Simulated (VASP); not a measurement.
# CdSe (F-43m) in VASP: a series of runs

The runs below take CdSe through single point, relaxation of cell and atoms, with HF, PBE.

Everything below comes from runs of VASP 6.6.1. Logs are shortened: lines on timing, memory, paths and dates and some standing lists are left out, and cuts for length are marked.

## Step 1: The cell of the first run

Symmetry: F-43m, No. 216, cubic system. The conventional cell has a = 6.303 Å, b = 6.303 Å, c = 6.303 Å, α = 90.00°, β = 90.00°, γ = 90.00°. Cd (site symmetry -43m) has 4 Se at 2.73 Å within 3.6 Å. Se (site symmetry -43m) has 4 Cd at 2.73 Å within 3.6 Å.

## Step 2: Single point, HF

POSCAR reads:

```
CdSe
1.0
    0.0000000000      3.1515241585      3.1515241585
    3.1515241585      0.0000000000      3.1515241585
    3.1515241585      3.1515241585      0.0000000000
Cd Se
1 1
Direct
    0.0000000000      0.0000000000      0.0000000000
    0.2500000000      0.2500000000      0.2500000000
```

INCAR.step1 reads:

```
PREC = Accurate ; ENCUT = 520
EDIFF = 1E-5 ; ISMEAR = -1
SIGMA = 0.05 ; LREAL = False
LASPH = True ; NELM = 60
ALGO = Normal ; ISIF = 2
LWAVE = True ; LCHARG = False
GGA = PE ; NBANDS = 16
```

INCAR.step2 reads:

```
PREC = Accurate ; ENCUT = 520
EDIFF = 1E-6 ; ISMEAR = -1
SIGMA = 0.05 ; LREAL = False
LASPH = True ; NELM = 60
ALGO = Normal ; ISIF = 2
LWAVE = False ; LCHARG = False
GGA = PE ; LHFCALC = True
AEXX = 1.0 ; ALDAC = 0.0
AGGAC = 0.0 ; PRECFOCK = Normal
ISTART = 1 ; NBANDS = 16
```

KPOINTS reads:

```
regular mesh
0
Gamma
  4 4 4
```

Potentials or basis: VASP PAW PBE potentials, release 64 (Cd, Se).

Started as:

```sh
$ cat potpaw_PBE.64/Cd/POTCAR potpaw_PBE.64/Se/POTCAR > POTCAR
$ cp INCAR.step1 INCAR
$ mpirun -np 1 vasp_std > vasp.out
$ cp INCAR.step2 INCAR
$ mpirun -np 1 vasp_std > vasp.out
```

OUTCAR:

```text
PREC = Accurate
   ENCUT = 520
   EDIFF = 1E-6
   ISMEAR = -1
   LREAL = False
   LASPH = True
   NELM = 60
   ISIF = 2
   GGA = PE
   LHFCALC = True
   AEXX = 1.0
   PRECFOCK = Normal
   ISTART = 1

 ion  position               nearest neighbor table
   1  0.000  0.000  0.000-   2 2.73   2 2.73   2 2.73   2 2.73
   2  0.250  0.250  0.250-   1 2.73   1 2.73   1 2.73   1 2.73

  LATTYP: Found a face centered cubic cell.
 ALAT       =     6.3030483170

  Lattice vectors:

 A1 = (   0.0000000000,   3.1515241585,   3.1515241585)
 A2 = (   3.1515241585,   0.0000000000,   3.1515241585)
 A3 = (   3.1515241585,   3.1515241585,   0.0000000000)

Analysis of symmetry for initial positions (statically):
=====================================================================
 Subroutine PRICEL returns:
 Original cell was already a primitive cell.

 Routine SETGRP: Setting up the symmetry group for a
 face centered cubic supercell.

 Subroutine GETGRP returns: Found 24 space group operations
 (whereof 24 operations were pure point group operations)
 out of a pool of 48 trial point group operations.

The static configuration has the point symmetry T_d .

Analysis of symmetry for dynamics (positions and initial velocities):
=====================================================================
 Subroutine PRICEL returns:
 Original cell was already a primitive cell.

 Routine SETGRP: Setting up the symmetry group for a
 face centered cubic supercell.

 Subroutine GETGRP returns: Found 24 space group operations
 (whereof 24 operations were pure point group operations)
 out of a pool of 48 trial point group operations.

The dynamic configuration has the point symmetry T_d .

 Subroutine INISYM returns: Found 24 space group operations
 (whereof 24 operations are pure point group operations),
 and found     1 'primitive' translations

----------------------------------------------------------------------------------------

                                     Primitive cell

  volume of cell :      62.6025

  direct lattice vectors                    reciprocal lattice vectors
     0.000000000  3.151524159  3.151524159    -0.158653393  0.158653393  0.158653393
     3.151524159  0.000000000  3.151524159     0.158653393 -0.158653393  0.158653393
     3.151524159  3.151524159  0.000000000     0.158653393  0.158653393 -0.158653393

  length of vectors
     4.456928207  4.456928207  4.456928207     0.274795737  0.274795737  0.274795737

  position of ions in fractional coordinates (direct lattice)
     0.000000000  0.000000000  0.000000000
     0.250000000  0.250000000  0.250000000

  ion indices of the primitive-cell ions
   primitive index   ion index
                 1           1
                 2           2

----------------------------------------------------------------------------------------

 KPOINTS: regular mesh

Automatic generation of k-mesh.
 Grid dimensions read from file:
 generate k-points for:    4    4    4

 Generating k-lattice:

  Cartesian coordinates                     Fractional coordinates (reciprocal lattice)
    -0.039663348  0.039663348  0.039663348     0.250000000  0.000000000  0.000000000
     0.039663348 -0.039663348  0.039663348     0.000000000  0.250000000  0.000000000
     0.039663348  0.039663348 -0.039663348     0.000000000  0.000000000  0.250000000

  Length of vectors
     0.068698934  0.068698934  0.068698934

  Shift w.r.t. Gamma in fractional coordinates (k-lattice)
     0.000000000  0.000000000  0.000000000

 Subroutine IBZKPT returns following result:
 ===========================================

 Found      8 irreducible k-points:

 Following reciprocal coordinates:
            Coordinates               Weight
  0.000000  0.000000  0.000000      1.000000
  0.250000  0.000000  0.000000      8.000000
  0.500000  0.000000  0.000000      4.000000
  0.250000  0.250000  0.000000      6.000000
  0.500000  0.250000  0.000000     24.000000
 -0.250000  0.250000  0.000000     12.000000
  0.500000  0.500000  0.000000      3.000000
 -0.250000  0.500000  0.250000      6.000000
   k-points           NKPTS =      8   k-points in BZ     NKDIM =     64   number of bands    NBANDS=     16
   number of dos      NEDOS =    301   number of ions     NIONS =      2
   total plane-waves  NPLWV =  46656
   dimension x,y,z NGX =    36 NGY =   36 NGZ =   36
   dimension x,y,z NGXF=    72 NGYF=   72 NGZF=   72
   ions per type =               1   1
   NGX,Y,Z   is equivalent  to a cutoff of  13.43, 13.43, 13.43 a.u.
   NGXF,Y,Z  is equivalent  to a cutoff of  26.86, 26.86, 26.86 a.u.
 SYSTEM =  unknown system
   PREC   = accura    normal or accurate (medium, high low for compatibility)
   ISTART =      1    job   : 0-new  1-cont  2-samecut
   ICHARG =      0    charge: 1-file 2-atom 10-const
   ISPIN  =      1    spin polarized calculation?
   LNONCOLLINEAR =      F non collinear calculations
   LSORBIT =      F    spin-orbit coupling
   LASPH  =      T    aspherical Exc in radial PAW
   ENCUT  =  520.0 eV  38.22 Ry    6.18 a.u.   8.29  8.29  8.29*2*pi/ulx,y,z
   NELM   =     60;   NELMIN=  2; NELMDL=  0     # of ELM steps
   EDIFF  = 0.1E-05   stopping-criterion for ELM
   LREAL  =      F    real-space projection
   EDIFFG = 0.1E-04   stopping-criterion for IOM
   NSW    =      0    number of steps for IOM
   IBRION =     -1    ionic relax: 0-MD 1-quasi-New 2-CG
   NFREE  =      0    steps in history (QN), initial steepest desc. (CG)
   ISIF   =      2    stress and relaxation
   ISYM   =      3    0-nonsym 1-usesym 2-fastsym
   POTIM  = 0.5000    time-step for ionic-motion
   TEBEG  =    0.0;   TEEND  =   0.0 temperature during run
   PSTRESS=    0.0 pullay stress
   NELECT =      18.0000    total number of electrons
   NUPDOWN=      -1.0000    fix difference up-down
   EMIN   =  10.00;   EMAX   =-10.00  energy-range for DOS
   EFERMI =   0.00;   METHOD = LEGACY
   ISMEAR =    -1;   SIGMA  =   0.05  broadening in eV -4-tet -1-fermi 0-gaus
   EFERMI_NEDOS =   21; number of points for ismear=-14 and -15
   IALGO  =     38    algorithm
   IMIX   =      1    mixing-type and parameters
     AMIX     =   0.40;   BMIX     =  1.00
     AMIX_MAG =   1.60;   BMIX_MAG =  1.00
  volume/ion in A,a.u.               =      31.30       211.23
  Fermi-wavevector in a.u.,A,eV,Ry     =   1.080526  2.041897 15.885283  1.167535
  Thomas-Fermi vector in A             =   2.216519
   LORBIT       =      0    0 simple, 1 ext, 2 COOP (PROOUT), +10 PAW based schemes
   GGA     = PE    functional components
   LHFCALC =     T    Hartree Fock is set to
   PRECFOCK=normal    Normal, Fast or Accurate (Low or Medium for compatibility)
   ENCUT4O =  -1.0   cutoff for four orbital integrals eV
   NKREDX  =     1    reduce k-point grid by
   NKREDY  =     1    reduce k-point grid by
   NKREDZ  =     1    reduce k-point grid by
   AEXX    =    1.0000 exact exchange contribution
   HFSCREEN=    0.0000 screening length (either q_TF or 0.3 A-1)
   HFSCREENC=   0.0000 screening length for correlation (either q_TF or 0.3 A-1)
   ENCUTFOCK=  -1.0 apply spherical cutoff to Coloumb kernel
   IVDW    =     0    specifies the selected vdW correction
   LEPSILON=     F    determine dielectric tensor
   LRPA    =     F    only Hartree local field effects (RPA)
 non-spin polarized calculation
  energy-cutoff  :      520.00
  volume of cell :       62.60
 maximum number of plane-waves:      1708
 NGX is ok and might be reduce to    36

 number of electron      18.0000004 magnetization

 Free energy of the ion-electron system (eV)
  ---------------------------------------------------
  ext. energy  EPLUGINS =         0.00000000
  ---------------------------------------------------
  free energy    TOTEN  =       -11.84978623 eV

  energy without entropy =      -11.84978623  energy(sigma->0) =      -11.84978623

 E-fermi :  -1.4818     XC(G=0):   0.0000

 val. band max:       -2.6051229046   @ k =   0.0000   0.0000   0.0000
 cond. band min:       4.7979305491   @ k =   0.0000   0.0000   0.0000
 fundamental gap:      7.4030534537
 Fermi energy:        -1.4818093103

 k-point     1 :       0.0000    0.0000    0.0000
  band No.  band energies     occupation
      1     -18.9136      2.00000
      2     -15.0971      2.00000
      3     -15.0971      2.00000
      4     -15.0971      2.00000
      5     -14.8004      2.00000
      6     -14.8004      2.00000
      7      -2.6051      2.00000
      8      -2.6051      2.00000
      9      -2.6051      2.00000
     10       4.7979      0.00000
     11      10.6918      0.00000
     12      10.6918      0.00000
     13      10.6918      0.00000
     14      14.6722      0.00000
     15      15.9781      0.00000
     16      15.9781      0.00000

 k-point     2 :       0.2500    0.0000    0.0000
  band No.  band energies     occupation
      1     -18.7304      2.00000
      2     -15.0584      2.00000
      3     -15.0584      2.00000
      4     -14.8389      2.00000
      5     -14.8007      2.00000
      6     -14.8007      2.00000
      7      -5.3134      2.00000
      8      -3.0045      2.00000
      9      -3.0045      2.00000
     10       6.5844      0.00000
     11      10.4368      0.00000
     12      11.2139      0.00000
     13      11.2139      0.00000
     14      14.5525      0.00000
     15      14.7265      0.00000
     16      14.7265      0.00000

 k-point     3 :       0.5000    0.0000    0.0000
  band No.  band energies     occupation
      1     -18.5581      2.00000
      2     -15.0269      2.00000
      3     -15.0269      2.00000
      4     -14.7924      2.00000
      5     -14.7924      2.00000
      6     -14.4315      2.00000
      7      -7.3285      2.00000
      8      -3.3685      2.00000
      9      -3.3685      2.00000
     10       6.8284      0.00000
     11      11.0327      0.00000
     12      11.0327      0.00000
     13      11.7457      0.00000
     14      14.7546      0.00000
     15      17.3423      0.00000
     16      17.3423      0.00000

 k-point     4 :       0.2500    0.2500    0.0000
  band No.  band energies     occupation
      1     -18.6725      2.00000
      2     -15.0144      2.00000
      3     -15.0144      2.00000
      4     -14.8781      2.00000
      5     -14.7848      2.00000
      6     -14.7556      2.00000
      7      -5.1886      2.00000
      8      -3.6469      2.00000
      9      -3.6469      2.00000
     10       7.4483      0.00000
     11       8.7592      0.00000
     12      12.0974      0.00000
     13      12.5445      0.00000
     14      12.5445      0.00000
     15      16.6522      0.00000
     16      18.1396      0.00000

 k-point     5 :       0.5000    0.2500    0.0000
  band No.  band energies     occupation
      1     -18.5068      2.00000
      2     -14.9884      2.00000
      3     -14.9736      2.00000
      4     -14.8382      2.00000
      5     -14.7841      2.00000
      6     -14.3674      2.00000
      7      -6.8093      2.00000
      8      -4.6424      2.00000
      9      -3.9819      2.00000
     10       8.0322      0.00000
     11       9.6347      0.00000
     12      11.5163      0.00000
     13      12.7494      0.00000
     14      14.7201      0.00000
     15      17.6220      0.00000
     16      17.8852      0.00000

 k-point     6 :      -0.2500    0.2500    0.0000
  band No.  band energies     occupation
      1     -18.5604      2.00000
      2     -15.0119      2.00000
      3     -15.0059      2.00000
      4     -14.8077      2.00000
      5     -14.8057      2.00000
      6     -14.4842      2.00000
      7      -6.4181      2.00000
      8      -4.7082      2.00000
      9      -3.3837      2.00000
     10       8.3746      0.00000
     11      10.0681      0.00000
     12      10.7782      0.00000
     13      11.9743      0.00000
     14      14.2349      0.00000
     15      16.3031      0.00000
     16      17.9776      0.00000

 k-point     7 :       0.5000    0.5000    0.0000
  band No.  band energies     occupation
      1     -18.4540      2.00000
      2     -14.9246      2.00000
      3     -14.9246      2.00000
      4     -14.8895      2.00000
      5     -14.7688      2.00000
      6     -14.3009      2.00000
      7      -7.0368      2.00000
      8      -4.5280      2.00000
      9      -4.5280      2.00000
     10       7.0918      0.00000
     11       8.2003      0.00000
     12      13.8705      0.00000
     13      15.4293      0.00000
     14      15.4293      0.00000
     15      17.7307      0.00000
     16      18.3344      0.00000

 k-point     8 :      -0.2500    0.5000    0.2500
  band No.  band energies     occupation
      1     -18.4564      2.00000
      2     -14.9705      2.00000
      3     -14.9478      2.00000
      4     -14.8326      2.00000
      5     -14.7963      2.00000
      6     -14.2237      2.00000
      7      -6.7679      2.00000
      8      -5.0404      2.00000
      9      -4.7846      2.00000
     10       9.1659      0.00000
     11       9.9517      0.00000
     12      11.1997      0.00000
     13      11.8425      0.00000
     14      15.8157      0.00000
     15      17.3442      0.00000
     16      18.4130      0.00000

------------------------ aborting loop because EDIFF is reached ----------------------------------------

  FORCE on cell =-STRESS in cart. coord.  units (eV):
  Direction    XX          YY          ZZ          XY          YZ          ZX
  --------------------------------------------------------------------------------------
  -------------------------------------------------------------------------------------
  Total       -0.2097440     -0.2097440     -0.2097440      0.0000000      0.0000000      0.0000000
  in kB       -5.3679477     -5.3679477     -5.3679477      0.0000000      0.0000000      0.0000000
  external PRESSURE =      -5.3679477 kB  Pullay stress =       0.0000000 kB

 VOLUME and BASIS-vectors are now :
 -----------------------------------------------------------------------------
  energy-cutoff  :      520.00
  volume of cell :       62.60
      direct lattice vectors                 reciprocal lattice vectors
     0.000000000  3.151524159  3.151524159    -0.158653393  0.158653393  0.158653393
     3.151524159  0.000000000  3.151524159     0.158653393 -0.158653393  0.158653393
     3.151524159  3.151524159  0.000000000     0.158653393  0.158653393 -0.158653393

 POSITION                                       TOTAL-FORCE (eV/Angst)
 -----------------------------------------------------------------------------------
      0.00000      0.00000      0.00000         0.000000      0.000000      0.000000
      1.57576      1.57576      1.57576        -0.000000     -0.000000     -0.000000
 -----------------------------------------------------------------------------------
    total drift:                               -0.000005      0.000014      0.000009

  FREE ENERGIE OF THE ION-ELECTRON SYSTEM (eV)
  ---------------------------------------------------
  free  energy   TOTEN  =       -11.8497862296 eV

  energy  without entropy=      -11.8497862296  energy(sigma->0) =      -11.84978623
```

It took 16 min on 1 thread of Oxide Virtual Turin-like, shared host; peak memory 0.18 GiB.

What came out:

```yaml
Free_energy: -11.8498 eV
Pressure: -0.5 GPa
Band_gap_on_the_k_mesh: 7.40 eV
```

Caveat: the k points lie up to 0.43 Å⁻¹ apart; the PAW data sets were made with another functional, which shifts forces and pressure a little.

## Step 3: Relaxation of cell and atoms, PBE, non-collinear spin, zero start, spin-orbit coupling

This run uses another cell than the first one, of 28.94 Å³/atom.

INCAR reads:

```
PREC = Accurate
ENCUT = 600
EDIFF = 1E-6
ISMEAR = -1
SIGMA = 0.05
LREAL = False
LASPH = True
NELM = 150
ALGO = Normal
ISIF = 3
LWAVE = False
LCHARG = False
MAGMOM = 0 0 0 0 0 0
LORBIT = 11
LSORBIT = True
GGA_COMPAT = False
LORBMOM = True
GGA = PE
IBRION = 2
NSW = 80
EDIFFG = -0.01
```

KPOINTS reads:

```
regular mesh
0
Gamma
  6 6 6
```

POSCAR reads:

```
CdSe
1.0
    0.0000000000      3.0702711986      3.0702711986
    3.0702711986      0.0000000000      3.0702711986
    3.0702711986      3.0702711986      0.0000000000
Cd Se
1 1
Direct
    0.0000000000      0.0000000000      0.0000000000
    0.2500000000      0.2500000000      0.2500000000
```

Potentials or basis: VASP PAW PBE potentials, release 64 (Cd, Se).

Started as:

```sh
$ cat potpaw_PBE.64/Cd/POTCAR potpaw_PBE.64/Se/POTCAR > POTCAR
$ mpirun -np 1 vasp_ncl > vasp.out
```

Run time: 2.6 min. Hardware: 1 thread of Oxide Virtual Turin-like, shared host; peak memory 0.38 GiB.

The run converged. Its results:

```yaml
Free_energy: -5.5434 eV
Relaxed_volume: 29.87 Å³/atom
Relaxed_cell: a = 4.388 Å, b = 4.388 Å, c = 4.388 Å, α = 60.00°, β = 60.00°, γ = 60.00°
Space_group_after_relaxing_to_0.1_Å: F-43m (No. 216)
Energy_gained_by_relaxing: 4.3 meV/atom
Ionic_steps: 3
Pressure_after_relaxing: 0.0 GPa
Net_moment: 0.00 μB per cell
Valence_electrons_inside_the_program's_atomic_spheres: Cd 10.27; Se 3.83
```

Step by step:
```csv
step,energy change (eV),largest force (eV/Å),pressure (GPa),volume (Å³)
1,0.0000,0.0000,1.52,57.88
2,-0.0080,0.0000,-0.34,60.21
3,-0.0085,0.0000,-0.01,59.74
```

Final structure:
```yaml
crystal:
  lattice:
    - [0.00000, 3.10269, 3.10269]
    - [3.10269, 0.00000, 3.10269]
    - [3.10269, 3.10269, 0.00000]
  atoms:
    - { symbol: Cd, position: [0.00000, 0.00000, 0.00000] }
    - { symbol: Se, position: [0.25000, 0.25000, 0.25000] }
```

Moments on the atoms (μB; x, y, z):
```
Cd  0.00 0.00 0.00
Se  0.00 0.00 0.00
```
